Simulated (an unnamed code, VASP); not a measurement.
## Cs in VASP and in the unnamed code

```
Cs
1.0
    -2.88408    2.88408    2.88408
     2.88408   -2.88408    2.88408
     2.88408    2.88408   -2.88408
Cs
1
Direct
  0.00000 0.00000 0.00000
```

Alike in both runs: task single point; functional LDA; k mesh 8 × 8 × 8; occupations fermi-dirac, width 1 eV; no spin polarisation.

|  | VASP | unnamed code |
| --- | --- | --- |
| version | VASP 6.6.1 | unnamed code |
| potentials or method | VASP PAW LDA potentials, release 64 (Cs_sv), cutoff 520 eV | plane waves (420 eV) with PAW, scalar-relativistic |
| valence electrons in the cell | 9 | 9 |

```csv
,VASP,unnamed code,unnamed code less VASP
pressure (GPa),0.3,0.3,+0.04
```

LDA's correlation is that of Perdew and Zunger in VASP and of Perdew and Wang (1992) in the unnamed code.

Spin-orbit coupling is off throughout.

Cost of the runs:

- unnamed code: 1.5 s of wall time on 2 threads of an Arm Neoverse V2, started by `dft run input.yaml --threads 2 --pin off --max-ram 5120MiB --backend cpu --events-out ev --progress --plain --runs-dir out`.

Each time is that of a single run on a host shared with other jobs, which can slow it. A run may also have computed things that aren't shown. The unnamed code was a development build.
